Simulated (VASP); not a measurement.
# FeO in VASP: a series of runs

The runs below take FeO through single point, with PBE.

Everything below comes from runs of VASP 6.6.1. Logs are shortened: lines on timing, memory, paths and dates and some standing lists are left out, and cuts for length are marked.

### 1 The cell of the first run

The structure is cubic, space group Pm-3m (No. 221). The conventional cell has a = 2.612 Å, b = 2.612 Å, c = 2.612 Å, α = 90.00°, β = 90.00°, γ = 90.00°. Within 3.0 Å of Fe (site symmetry m-3m) lie 8 O at 2.26 Å and 6 Fe at 2.61 Å. O (site symmetry m-3m) has 8 Fe at 2.26 Å and 6 O at 2.61 Å within 3.0 Å.

### 2 Single point, PBE

The input, INCAR:

```
SYSTEM = FeO
ALGO = Normal
EDIFF = 1E-6
ENCUT = 520
GGA = PE
ISIF = 2
ISMEAR = -1
LASPH = .TRUE.
LCHARG = .FALSE.
LREAL = .FALSE.
LWAVE = .FALSE.
NBANDS = 14
NELM = 80
PREC = Accurate
SIGMA = 0.05
```

The input, KPOINTS:

```
k-points
0
G
  10 10 10
  0 0 0
```

The input, POSCAR:

```
FeO
1.0
    2.6124696300      0.0000000000      0.0000000000
    0.0000000000      2.6124696300      0.0000000000
    0.0000000000      0.0000000000      2.6124696300
Fe O
1 1
Direct
    0.0000000000      0.0000000000      0.0000000000
    0.5000000000      0.5000000000      0.5000000000
```

Potentials or basis: VASP PAW PBE potentials, release 64 (Fe, O).

On the command line:

```console
cat potpaw_PBE.64/Fe/POTCAR potpaw_PBE.64/O/POTCAR > POTCAR
mpirun -np 1 vasp_std > vasp.out
```

OUTCAR:

```text
SYSTEM = FeO
   EDIFF = 1E-6
   ENCUT = 520
   GGA = PE
   ISIF = 2
   ISMEAR = -1
   LASPH = .TRUE.
   LREAL = .FALSE.
   NELM = 80
   PREC = Accurate

 ion  position               nearest neighbor table
   1  0.000  0.000  0.000-   2 2.26   2 2.26   2 2.26   2 2.26   2 2.26   2 2.26   2 2.26   2 2.26

   2  0.500  0.500  0.500-   1 2.26   1 2.26   1 2.26   1 2.26   1 2.26   1 2.26   1 2.26   1 2.26

  LATTYP: Found a simple cubic cell.
 ALAT       =     2.6124696300

  Lattice vectors:

 A1 = (   2.6124696300,   0.0000000000,   0.0000000000)
 A2 = (   0.0000000000,   2.6124696300,   0.0000000000)
 A3 = (   0.0000000000,   0.0000000000,   2.6124696300)

Analysis of symmetry for initial positions (statically):
=====================================================================
 Subroutine PRICEL returns:
 Original cell was already a primitive cell.

 Routine SETGRP: Setting up the symmetry group for a
 simple cubic supercell.

 Subroutine GETGRP returns: Found 48 space group operations
 (whereof 48 operations were pure point group operations)
 out of a pool of 48 trial point group operations.

The static configuration has the point symmetry O_h .

Analysis of symmetry for dynamics (positions and initial velocities):
=====================================================================
 Subroutine PRICEL returns:
 Original cell was already a primitive cell.

 Routine SETGRP: Setting up the symmetry group for a
 simple cubic supercell.

 Subroutine GETGRP returns: Found 48 space group operations
 (whereof 48 operations were pure point group operations)
 out of a pool of 48 trial point group operations.

The dynamic configuration has the point symmetry O_h .

 Subroutine INISYM returns: Found 48 space group operations
 (whereof 48 operations are pure point group operations),
 and found     1 'primitive' translations

----------------------------------------------------------------------------------------

                                     Primitive cell

  volume of cell :      17.8301

  direct lattice vectors                    reciprocal lattice vectors
     2.612469630  0.000000000  0.000000000     0.382779569  0.000000000  0.000000000
     0.000000000  2.612469630  0.000000000     0.000000000  0.382779569  0.000000000
     0.000000000  0.000000000  2.612469630     0.000000000  0.000000000  0.382779569

  length of vectors
     2.612469630  2.612469630  2.612469630     0.382779569  0.382779569  0.382779569

  position of ions in fractional coordinates (direct lattice)
     0.000000000  0.000000000  0.000000000
     0.500000000  0.500000000  0.500000000

  ion indices of the primitive-cell ions
   primitive index   ion index
                 1           1
                 2           2

----------------------------------------------------------------------------------------

 KPOINTS: k-points

Automatic generation of k-mesh.
 Grid dimensions read from file:
 generate k-points for:   10   10   10

 Generating k-lattice:

  Cartesian coordinates                     Fractional coordinates (reciprocal lattice)
     0.038277957  0.000000000  0.000000000     0.100000000  0.000000000  0.000000000
     0.000000000  0.038277957  0.000000000     0.000000000  0.100000000  0.000000000
     0.000000000  0.000000000  0.038277957     0.000000000  0.000000000  0.100000000

  Length of vectors
     0.038277957  0.038277957  0.038277957

  Shift w.r.t. Gamma in fractional coordinates (k-lattice)
     0.000000000  0.000000000  0.000000000

 Subroutine IBZKPT returns following result:
 ===========================================

 Found     56 irreducible k-points:

 Following reciprocal coordinates:
            Coordinates               Weight
  0.000000  0.000000  0.000000      1.000000
  0.100000  0.000000  0.000000      6.000000
  0.200000  0.000000  0.000000      6.000000
  0.300000  0.000000  0.000000      6.000000
  0.400000  0.000000  0.000000      6.000000
  0.500000  0.000000  0.000000      3.000000
[... 16 lines left out ...]
  0.200000  0.100000  0.100000     24.000000
  0.300000  0.100000  0.100000     24.000000
 [... further k-points ...]
   k-points           NKPTS =     56   k-points in BZ     NKDIM =     56   number of bands    NBANDS=     14
   number of dos      NEDOS =    301   number of ions     NIONS =      2
   total plane-waves  NPLWV =   8000
   dimension x,y,z NGX =    20 NGY =   20 NGZ =   20
   dimension x,y,z NGXF=    40 NGYF=   40 NGZF=   40
   ions per type =               1   1
   NGX,Y,Z   is equivalent  to a cutoff of  12.73, 12.73, 12.73 a.u.
   NGXF,Y,Z  is equivalent  to a cutoff of  25.45, 25.45, 25.45 a.u.
 SYSTEM =  FeO
   PREC   = accura    normal or accurate (medium, high low for compatibility)
   ISTART =      0    job   : 0-new  1-cont  2-samecut
   ICHARG =      2    charge: 1-file 2-atom 10-const
   ISPIN  =      1    spin polarized calculation?
   LNONCOLLINEAR =      F non collinear calculations
   LSORBIT =      F    spin-orbit coupling
   LASPH  =      T    aspherical Exc in radial PAW
   ENCUT  =  520.0 eV  38.22 Ry    6.18 a.u.   4.86  4.86  4.86*2*pi/ulx,y,z
   NELM   =     80;   NELMIN=  2; NELMDL= -5     # of ELM steps
   EDIFF  = 0.1E-05   stopping-criterion for ELM
   LREAL  =      F    real-space projection
   EDIFFG = 0.1E-04   stopping-criterion for IOM
   NSW    =      0    number of steps for IOM
   IBRION =     -1    ionic relax: 0-MD 1-quasi-New 2-CG
   NFREE  =      0    steps in history (QN), initial steepest desc. (CG)
   ISIF   =      2    stress and relaxation
   ISYM   =      2    0-nonsym 1-usesym 2-fastsym
   POTIM  = 0.5000    time-step for ionic-motion
   TEBEG  =    0.0;   TEEND  =   0.0 temperature during run
   PSTRESS=    0.0 pullay stress
   NELECT =      14.0000    total number of electrons
   NUPDOWN=      -1.0000    fix difference up-down
   EMIN   =  10.00;   EMAX   =-10.00  energy-range for DOS
   EFERMI =   0.00;   METHOD = LEGACY
   ISMEAR =    -1;   SIGMA  =   0.05  broadening in eV -4-tet -1-fermi 0-gaus
   EFERMI_NEDOS =   21; number of points for ismear=-14 and -15
   IALGO  =     38    algorithm
   IMIX   =      4    mixing-type and parameters
     AMIX     =   0.40;   BMIX     =  1.00
     AMIX_MAG =   1.60;   BMIX_MAG =  1.00
  volume/ion in A,a.u.               =       8.92        60.16
  Fermi-wavevector in a.u.,A,eV,Ry     =   1.510311  2.854073 31.035406  2.281038
  Thomas-Fermi vector in A             =   2.620517
   LORBIT       =      0    0 simple, 1 ext, 2 COOP (PROOUT), +10 PAW based schemes
   GGA     = PE    functional components
   LHFCALC =     F    Hartree Fock is set to
   AEXX    =    0.0000 exact exchange contribution
   IVDW    =     0    specifies the selected vdW correction
   LEPSILON=     F    determine dielectric tensor
   LRPA    =     F    only Hartree local field effects (RPA)
 non-spin polarized calculation
  energy-cutoff  :      520.00
  volume of cell :       17.83
 maximum number of plane-waves:       500
 NGX is ok and might be reduce to    20
   NGX =  9   NGY =  9   NGZ =  9

 number of electron      13.9999999 magnetization

 Free energy of the ion-electron system (eV)
  ---------------------------------------------------
  ext. energy  EPLUGINS =         0.00000000
  ---------------------------------------------------
  free energy    TOTEN  =       -13.15132610 eV

  energy without entropy =      -13.11760623  energy(sigma->0) =      -13.13446616

 E-fermi :   6.4791     XC(G=0): -13.0445

 val. band max:        6.4732935464   @ k =   0.3000   0.0000   0.0000
 cond. band min:       6.4805196890   @ k =   0.3000   0.3000   0.1000
 fundamental gap:      0.0072261426
 Fermi energy:         6.4790556735

 k-point     1 :       0.0000    0.0000    0.0000
  band No.  band energies     occupation
      1     -14.3356      2.00000
      2       3.1922      2.00000
      3       3.1922      2.00000
      4       3.1922      2.00000
      5       3.5832      2.00000
      6       3.5832      2.00000
      7       6.4035      1.63847
      8       6.4035      1.63847
      9       6.4035      1.63846
     10       7.6879      0.00000
     11      22.4070      0.00000
     12      22.4070      0.00000
     13      27.2056      0.00000
     14      27.2056      0.00000

 k-point     2 :       0.1000    0.0000    0.0000
  band No.  band energies     occupation
      1     -14.2358      2.00000
      2       2.1327      2.00000
      3       3.1000      2.00000
      4       3.1000      2.00000
      5       3.6262      2.00000
      6       4.1693      2.00000
      7       6.4136      1.57458
      8       6.5134      0.66978
      9       6.5134      0.66978
     10       8.2748      0.00000
     11      21.8279      0.00000
     12      22.4128      0.00000
     13      27.0217      0.00000
     14      27.0217      0.00000

 k-point     3 :       0.2000    0.0000    0.0000
  band No.  band energies     occupation
      1     -13.9608      2.00000
      2       0.5823      2.00000
      3       2.8780      2.00000
      4       2.8780      2.00000
      5       3.7407      2.00000
      6       4.8842      2.00000
      7       6.4402      1.36990
      8       6.7870      0.00422
      9       6.7870      0.00422
     10       9.4676      0.00000
     11      20.3348      0.00000
     12      22.4293      0.00000
     13      26.4609      0.00000
     14      26.4609      0.00000
[... 324 lines left out ...]
 k-point    23 :       0.2000    0.1000    0.1000
  band No.  band energies     occupation
      1     -13.7880      2.00000
      2       0.7018      2.00000
      3       2.2232      2.00000
      4       2.2682      2.00000
      5       4.2913      2.00000
      6       5.0764      2.00000
      7       6.2617      1.97445
      8       6.6363      0.08251
      9       6.7838      0.00450
     10      10.4014      0.00000
     11      20.4339      0.00000
     12      21.8542      0.00000
     13      25.1094      0.00000
     14      26.7406      0.00000

 k-point    24 :       0.3000    0.1000    0.1000
  band No.  band energies     occupation
      1     -13.4411      2.00000
      2      -0.6485      2.00000
      3       2.1355      2.00000
      4       2.3838      2.00000
      5       4.2305      2.00000
      6       5.7674      2.00000
      7       6.2085      1.99110
      8       6.7086      0.02006
      9       7.1316      0.00000
     10      11.5306      0.00000
     11      18.4508      0.00000
     12      22.0630      0.00000
     13      25.0739      0.00000
     14      25.2001      0.00000

 [... further k-points ...]
[... 5 lines left out ...]
  --------------------------------------------------------------------------------------
  -------------------------------------------------------------------------------------
  Total       -1.8958012     -1.8958012     -1.8958012      0.0000000      0.0000000      0.0000000
  in kB     -170.3529347   -170.3529347   -170.3529347      0.0000000      0.0000000      0.0000000
  external PRESSURE =    -170.3529347 kB  Pullay stress =       0.0000000 kB

 VOLUME and BASIS-vectors are now :
 -----------------------------------------------------------------------------
  energy-cutoff  :      520.00
  volume of cell :       17.83
      direct lattice vectors                 reciprocal lattice vectors
     2.612469630  0.000000000  0.000000000     0.382779569  0.000000000  0.000000000
     0.000000000  2.612469630  0.000000000     0.000000000  0.382779569  0.000000000
     0.000000000  0.000000000  2.612469630     0.000000000  0.000000000  0.382779569

 POSITION                                       TOTAL-FORCE (eV/Angst)
 -----------------------------------------------------------------------------------
      0.00000      0.00000      0.00000         0.000000      0.000000      0.000000
      1.30623      1.30623      1.30623         0.000000      0.000000      0.000000
 -----------------------------------------------------------------------------------
    total drift:                                0.000000      0.000000      0.000000

  FREE ENERGIE OF THE ION-ELECTRON SYSTEM (eV)
  ---------------------------------------------------
  free  energy   TOTEN  =       -13.1513260990 eV

  energy  without entropy=      -13.1176062307  energy(sigma->0) =      -13.13446616
```

It took 22 s on 1 thread of Intel Xeon 8259CL, shared host; peak memory 0.13 GiB.

What came out:

```
Free energy            : -13.1513 eV
Pressure               : -17.0 GPa
Band gap on the k mesh : zero (bands 7 and 8 overlap by 2.19 eV)
```

Levels at points of the mesh, in eV from the Fermi level:
```csv
k point,band 3,band 4,band 5,band 6,band 7,band 8,band 9,band 10,band 11,band 12
"(0.00, 0.00, 0.00)",-3.29,-3.29,-2.90,-2.90,-0.08,-0.08,-0.08,1.21,15.93,15.93
"(0.50, 0.00, 0.00)",-4.10,-4.10,-2.42,0.03,0.23,0.98,0.98,6.47,8.70,16.01
"(0.50, 0.50, 0.00)",-6.60,-2.44,-2.40,-1.12,-0.85,-0.85,0.61,7.14,11.45,11.45
"(0.50, 0.50, 0.50)",-7.21,-7.21,0.66,0.66,1.34,1.34,1.34,7.28,7.28,7.28
```

Caveat: the cell stands under tension; the run has no spin polarisation; semilocal functionals often make such compounds metallic where correlation or magnetic order opens a gap, which also shifts bond lengths.

### 3 Single point, PBE, collinear spin, ferromagnetic start

The input, INCAR:

```
ALGO = Normal ; EDIFF = 1E-6
ENCUT = 520 ; GGA = PE
ISIF = 2 ; ISMEAR = -1
ISPIN = 2 ; LASPH = T
LCHARG = F ; LMAXMIX = 4
LORBIT = 11 ; LREAL = F
LWAVE = F ; MAGMOM = -2.68 0
NBANDS = 18 ; NELM = 150
PREC = Accurate ; SIGMA = 0.05
```

The input, KPOINTS:

```
k-points
0
Gamma
  10 10 10
```

POSCAR is that of step 2.

Potentials or basis: VASP PAW PBE potentials, release 64 (Fe, O).

On the command line:

```console
cat potpaw_PBE.64/Fe/POTCAR potpaw_PBE.64/O/POTCAR > POTCAR
mpirun -np 1 vasp_std > vasp.out
```

Run time: 59 s. Hardware: 1 thread of Intel Xeon 8259CL, shared host; peak memory 0.15 GiB.

It converged, with:

| Item | Value |
| --- | --- |
| Free energy | -14.3592 eV |
| Pressure | 9.3 GPa |
| Band gap on the k mesh | zero (filled and empty bands overlap) |
| Net moment | -4.00 μB per cell |
| Site moments | Fe -3.53; O -0.38 μB |
| Valence electrons inside the program's atomic spheres | Fe 6.81; O 4.98 |

Levels at points of the mesh, in eV from the Fermi level:
Spin up:
```
           k point  band 2  band 3  band 4  band 5  band 6  band 7  band 8  band 9
(0.00, 0.00, 0.00)   -2.19   -2.19   -2.19   -2.12   -2.12    1.59    1.59    1.59
(0.50, 0.00, 0.00)   -8.17   -2.92   -2.92   -1.59    1.35    1.71    2.61    2.61
(0.50, 0.50, 0.00)   -5.82   -5.82   -1.66   -1.25    0.39    0.70    0.70    1.73
(0.50, 0.50, 0.50)   -6.31   -6.31   -6.31    1.78    1.78    3.00    3.00    3.00
```
Spin down:
| k point | band 7 | band 8 | band 9 | band 10 | band 11 | band 12 |
| --- | --- | --- | --- | --- | --- | --- |
| (0.00, 0.00, 0.00) | -2.54 | -2.54 | -2.54 | 0.77 | 15.36 | 15.36 |
| (0.50, 0.00, 0.00) | -1.55 | -0.23 | -0.23 | 6.08 | 8.31 | 15.92 |
| (0.50, 0.50, 0.00) | -3.19 | -1.96 | -1.51 | 6.02 | 11.17 | 11.17 |
| (0.50, 0.50, 0.50) | -0.18 | -0.18 | -0.18 | 6.68 | 6.68 | 6.68 |

Caveat: the cell stands under pressure; a cell with one magnetic atom can't hold antiferromagnetic order, which such compounds often take; semilocal functionals often make such compounds metallic where correlation or magnetic order opens a gap, which also shifts bond lengths. With open d or f shells a metallic result of PBE can be an artefact of self-interaction; +U or a hybrid may open a gap.

### 4 Single point, PBE, collinear spin, ferromagnetic start

The input, INCAR:

```
SYSTEM = FeO
PREC = Accurate ; ENCUT = 520
EDIFF = 1E-6 ; ISMEAR = -1
SIGMA = 0.05 ; LREAL = .False.
LASPH = .True. ; NELM = 150
ALGO = Normal ; ISIF = 2
LWAVE = .False. ; LCHARG = .True.
ISPIN = 2 ; MAGMOM = 4.5 0
LORBIT = 11 ; LMAXMIX = 4
GGA = PE ; LELF = .True.
LVHAR = .True. ; NBANDS = 18
```

The input, KPOINTS:

```
Automatic mesh
0
Gamma
  10 10 10
  0 0 0
```

POSCAR is that of step 3.

On the command line:

```console
cat potpaw_PBE.64/Fe/POTCAR potpaw_PBE.64/O/POTCAR > POTCAR
mpirun -np 1 vasp_std > vasp.out
```

Run time: 69 s. Hardware: 1 thread of Intel Xeon 8259CL, shared host; peak memory 0.15 GiB.

The run converged. Its results:

```
Free energy                                           : -14.3592 eV
Pressure                                              : 9.3 GPa
Band gap on the k mesh                                : zero (filled and empty bands overlap)
Net moment                                            : 4.00 μB per cell
Site moments                                          : Fe +3.53; O +0.38 μB
Valence electrons inside the program's atomic spheres : Fe 6.81; O 4.98
```

Levels at points of the mesh, in eV from the Fermi level:
Spin up:
```
           k point  band 7  band 8  band 9  band 10  band 11  band 12
(0.00, 0.00, 0.00)   -2.54   -2.54   -2.54     0.77    15.36    15.36
(0.50, 0.00, 0.00)   -1.55   -0.23   -0.23     6.08     8.31    15.92
(0.50, 0.50, 0.00)   -3.19   -1.96   -1.51     6.02    11.17    11.17
(0.50, 0.50, 0.50)   -0.18   -0.18   -0.18     6.68     6.68     6.68
```
Spin down:
| k point | band 2 | band 3 | band 4 | band 5 | band 6 | band 7 | band 8 | band 9 |
| --- | --- | --- | --- | --- | --- | --- | --- | --- |
| (0.00, 0.00, 0.00) | -2.19 | -2.19 | -2.19 | -2.12 | -2.12 | 1.59 | 1.59 | 1.59 |
| (0.50, 0.00, 0.00) | -8.17 | -2.92 | -2.92 | -1.59 | 1.35 | 1.71 | 2.61 | 2.61 |
| (0.50, 0.50, 0.00) | -5.82 | -5.82 | -1.66 | -1.25 | 0.39 | 0.70 | 0.70 | 1.73 |
| (0.50, 0.50, 0.50) | -6.31 | -6.31 | -6.31 | 1.78 | 1.78 | 3.00 | 3.00 | 3.00 |

Caveat: the cell stands under pressure; a cell with one magnetic atom can't hold antiferromagnetic order, which such compounds often take; semilocal functionals often make such compounds metallic where correlation or magnetic order opens a gap, which also shifts bond lengths.

(Part 1 of 2 ends here.)
